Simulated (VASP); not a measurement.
# Mo (Im-3m) in VASP: relaxation of cell and atoms with PBE+D3(BJ)

Aim: the relaxation of cell and atoms of Mo with PBE+D3(BJ).

Everything below comes from runs of VASP 6.6.1. Logs are shortened: lines on timing, memory, paths and dates and some standing lists are left out, and cuts for length are marked.

### Step 1. The cell of the first run

The structure is cubic, space group Im-3m (No. 229). The conventional cell has a = 3.130 Å, b = 3.130 Å, c = 3.130 Å, α = 90.00°, β = 90.00°, γ = 90.00°. Mo (site symmetry m-3m) has 14 Mo at 2.71 to 3.13 Å within 3.6 Å.

### Step 2. Relaxation of cell and atoms, PBE+D3(BJ)

INCAR

```
  PREC = Accurate
  ENCUT = 500
  EDIFF = 1E-7
  ISMEAR = 0
  SIGMA = 0.1
  LREAL = F
  LASPH = T
  NELM = 120
  ALGO = Normal
  ISIF = 3
  LWAVE = F
  LCHARG = F
  GGA = PE
  IVDW = 12
  IBRION = 2
  NSW = 100
  EDIFFG = -0.002
  GGA_COMPAT = F
  NELMIN = 4
```

KPOINTS

```
Automatic mesh
0
Gamma
  18 18 18
```

POSCAR

```
Mo
1.0
   -1.5650000000      1.5650000000      1.5650000000
    1.5650000000     -1.5650000000      1.5650000000
    1.5650000000      1.5650000000     -1.5650000000
Mo
1
Direct
    0.0000000000      0.0000000000      0.0000000000
```

Potentials or basis: VASP PAW PBE potentials, release 64 (Mo_sv).

Launch:

```sh
> cat potpaw_PBE.64/Mo_sv/POTCAR > POTCAR
> mpirun -np 1 vasp_std > vasp.out
```

OUTCAR:

```text
PREC = Accurate
   ENCUT = 500
   EDIFF = 1E-7
   ISMEAR = 0
   LREAL = F
   LASPH = T
   NELM = 120
   ISIF = 3
   GGA = PE
   IVDW = 12
   IBRION = 2
   NSW = 100
   EDIFFG = -0.002
   NELMIN = 4
 IVDW          = 12

 ion  position               nearest neighbor table
   1  0.000  0.000  0.000-

  LATTYP: Found a body centered cubic cell.
 ALAT       =     3.1300000000

  Lattice vectors:

 A1 = (  -1.5650000000,   1.5650000000,   1.5650000000)
 A2 = (   1.5650000000,  -1.5650000000,   1.5650000000)
 A3 = (   1.5650000000,   1.5650000000,  -1.5650000000)

Analysis of symmetry for initial positions (statically):
=====================================================================
 Subroutine PRICEL returns:
 Original cell was already a primitive cell.

 Routine SETGRP: Setting up the symmetry group for a
 body centered cubic supercell.

 Subroutine GETGRP returns: Found 48 space group operations
 (whereof 48 operations were pure point group operations)
 out of a pool of 48 trial point group operations.

The static configuration has the point symmetry O_h .

Analysis of symmetry for dynamics (positions and initial velocities):
=====================================================================
 Subroutine PRICEL returns:
 Original cell was already a primitive cell.

 Routine SETGRP: Setting up the symmetry group for a
 body centered cubic supercell.

 Subroutine GETGRP returns: Found 48 space group operations
 (whereof 48 operations were pure point group operations)
 out of a pool of 48 trial point group operations.

The dynamic configuration has the point symmetry O_h .

 Subroutine INISYM returns: Found 48 space group operations
 (whereof 48 operations are pure point group operations),
 and found     1 'primitive' translations

----------------------------------------------------------------------------------------

                                     Primitive cell

  volume of cell :      15.3321

  direct lattice vectors                    reciprocal lattice vectors
    -1.565000000  1.565000000  1.565000000     0.000000000  0.319488818  0.319488818
     1.565000000 -1.565000000  1.565000000     0.319488818  0.000000000  0.319488818
     1.565000000  1.565000000 -1.565000000     0.319488818  0.319488818  0.000000000

  length of vectors
     2.710659514  2.710659514  2.710659514     0.451825419  0.451825419  0.451825419

  position of ions in fractional coordinates (direct lattice)
     0.000000000  0.000000000  0.000000000

  ion indices of the primitive-cell ions
   primitive index   ion index
[... 66 lines left out ...]
   ICHARG =      2    charge: 1-file 2-atom 10-const
   ISPIN  =      1    spin polarized calculation?
   LNONCOLLINEAR =      F non collinear calculations
   LSORBIT =      F    spin-orbit coupling
   LASPH  =      T    aspherical Exc in radial PAW
   ENCUT  =  500.0 eV  36.75 Ry    6.06 a.u.   4.94  4.94  4.94*2*pi/ulx,y,z
   NELM   =    120;   NELMIN=  4; NELMDL= -5     # of ELM steps
   EDIFF  = 0.1E-06   stopping-criterion for ELM
   LREAL  =      F    real-space projection
   EDIFFG = -.2E-02   stopping-criterion for IOM
   NSW    =    100    number of steps for IOM
   IBRION =      2    ionic relax: 0-MD 1-quasi-New 2-CG
   NFREE  =      1    steps in history (QN), initial steepest desc. (CG)
   ISIF   =      3    stress and relaxation
   ISYM   =      2    0-nonsym 1-usesym 2-fastsym
   POTIM  = 0.5000    time-step for ionic-motion
   TEBEG  =    0.0;   TEEND  =   0.0 temperature during run
   PSTRESS=    0.0 pullay stress
   NELECT =      14.0000    total number of electrons
   NUPDOWN=      -1.0000    fix difference up-down
   EMIN   =  10.00;   EMAX   =-10.00  energy-range for DOS
   EFERMI =   0.00;   METHOD = LEGACY
   ISMEAR =     0;   SIGMA  =   0.10  broadening in eV -4-tet -1-fermi 0-gaus
   EFERMI_NEDOS =   21; number of points for ismear=-14 and -15
   IALGO  =     38    algorithm
   IMIX   =      4    mixing-type and parameters
     AMIX     =   0.40;   BMIX     =  1.00
     AMIX_MAG =   1.60;   BMIX_MAG =  1.00
  volume/ion in A,a.u.               =      15.33       103.47
  Fermi-wavevector in a.u.,A,eV,Ry     =   1.588241  3.001341 34.320841  2.522511
  Thomas-Fermi vector in A             =   2.687275
   LORBIT       =      0    0 simple, 1 ext, 2 COOP (PROOUT), +10 PAW based schemes
   GGA     = PE    functional components
   LHFCALC =     F    Hartree Fock is set to
   AEXX    =    0.0000 exact exchange contribution
   IVDW    =    12    specifies the selected vdW correction
   LEPSILON=     F    determine dielectric tensor
   LRPA    =     F    only Hartree local field effects (RPA)
 conjugate gradient relaxation of ions
 non-spin polarized calculation
 Gauss-broadening in eV      SIGMA  =   0.10
  energy-cutoff  :      500.00
  volume of cell :       15.33
 maximum number of plane-waves:       402
   NGX =  9   NGY =  9   NGZ =  9

--------------------------------------- Ionic step        1  -------------------------------------------

 number of electron      13.9999998 magnetization

 Free energy of the ion-electron system (eV)
  ---------------------------------------------------
  ext. energy  EPLUGINS =         0.00000000
  ---------------------------------------------------
  free energy    TOTEN  =       -10.92220305 eV

  energy without entropy =      -10.91989697  energy(sigma->0) =      -10.92105001

------------------------ aborting loop because EDIFF is reached ----------------------------------------

 Edisp (eV)   -0.72843

 E8    (eV) :    -0.3434
[... 69 lines left out ...]
--------------------------------------- Ionic step        3  -------------------------------------------

 number of electron      13.9999998 magnetization

 Free energy of the ion-electron system (eV)
  ---------------------------------------------------
  ext. energy  EPLUGINS =         0.00000000
  ---------------------------------------------------
  free energy    TOTEN  =       -10.92406629 eV

  energy without entropy =      -10.92173422  energy(sigma->0) =      -10.92290025

 E-fermi :  12.8936     XC(G=0): -13.4867

 val. band max:       12.8886795271   @ k =  -0.3889   0.4444   0.2778
 cond. band min:      12.9056007058   @ k =   0.3889   0.1111   0.0000
 fundamental gap:      0.0169211787
 Fermi energy:        12.8936364405

 k-point     1 :       0.0000    0.0000    0.0000
  band No.  band energies     occupation
      1     -48.4146      2.00000
      2     -21.6406      2.00000
      3     -21.6406      2.00000
      4     -21.6406      2.00000
      5       5.5781      2.00000
      6      11.4720      2.00000
      7      11.4720      2.00000
      8      11.4720      2.00000
      9      14.5616      0.00000
     10      14.5616      0.00000
     11      27.7265      0.00000
[... 309 lines left out ...]
 k-point    24 :       0.3889    0.1111    0.0000
  band No.  band energies     occupation
      1     -48.1310      2.00000
      2     -23.0259      2.00000
      3     -22.1516      2.00000
      4     -21.7176      2.00000
      5       7.8657      2.00000
      6       9.5490      2.00000
      7      12.9056      0.86564
      8      14.4692      0.00000
      9      15.6401      0.00000
     10      18.3893      0.00000
     11      24.8158      0.00000

 [... further k-points ...]

------------------------ aborting loop because EDIFF is reached ----------------------------------------

 Edisp (eV)   -0.72664

 E8    (eV) :    -0.3425
[... 24 lines left out ...]
  FREE ENERGIE OF THE ION-ELECTRON SYSTEM (eV)
  ---------------------------------------------------
  free  energy   TOTEN  =       -11.6507043886 eV

  energy  without entropy=      -11.6483723245  energy(sigma->0) =      -11.64953836

 reached required accuracy - stopping structural energy minimisation
```

OSZICAR:

```text
N       E                     dE             d eps       ncg     rms          rms(c)
DAV:   1     0.869923452427E+02    0.86992E+02   -0.81663E+03  4354   0.127E+03
DAV:   2    -0.103539358700E+02   -0.97346E+02   -0.94056E+02  4662   0.336E+02
[... 22 lines left out ...]
DAV:   1    -0.109321437857E+02   -0.35225E-02   -0.20422E-01  4488   0.646E+00    0.102E+00
DAV:   2    -0.109245823750E+02    0.75614E-02   -0.15678E-02  4455   0.160E+00    0.173E-01
DAV:   3    -0.109239981518E+02    0.58422E-03   -0.24461E-03  4646   0.618E-01    0.158E-01
DAV:   4    -0.109240662157E+02   -0.68064E-04   -0.38942E-05  4490   0.745E-02    0.633E-03
DAV:   5    -0.109240666315E+02   -0.41578E-06   -0.38783E-06  4817   0.244E-02    0.122E-03
DAV:   6    -0.109240662846E+02    0.34690E-06   -0.49338E-08  2839   0.324E-03    0.497E-04
DAV:   7    -0.109240662859E+02   -0.12503E-08   -0.87167E-09  2270   0.129E-03
   3 F= -.11650704E+02 E0= -.11649538E+02  d E =-.726584E-04
```

CONTCAR:

```text
Mo
   1.00000000000000
    -1.5662265812070821    1.5662265812070821    1.5662265812070821
     1.5662265812070821   -1.5662265812070821    1.5662265812070821
     1.5662265812070821    1.5662265812070821   -1.5662265812070821
  Mo
     1
Direct
     0.0000000000000000    0.0000000000000000    0.0000000000000000

  0.00000000E+00  0.00000000E+00  0.00000000E+00
```

It took 56 s on 1 thread of Intel Xeon 8481C, shared host; peak memory 0.16 GiB.

Results:

```
Free energy                           : -11.6507 eV
Relaxed volume                        : 15.37 Å³/atom
Relaxed cell                          : a = 2.713 Å, b = 2.713 Å, c = 2.713 Å, α = 109.47°, β = 109.47°, γ = 109.47°
Space group after relaxing (to 0.1 Å) : Im-3m (No. 229)
Energy gained by relaxing             : 0.1 meV/atom
Ionic steps                           : 3
Pressure after relaxing               : 0.0 GPa
Band gap on the k mesh                : zero (bands 7 and 8 overlap by 5.48 eV)
Dispersion energy per atom            : -0.727 eV
```

Final structure:
```
Mo
1.0
    -1.56623    1.56623    1.56623
     1.56623   -1.56623    1.56623
     1.56623    1.56623   -1.56623
Mo
1
Direct
  0.00000 0.00000 0.00000
```
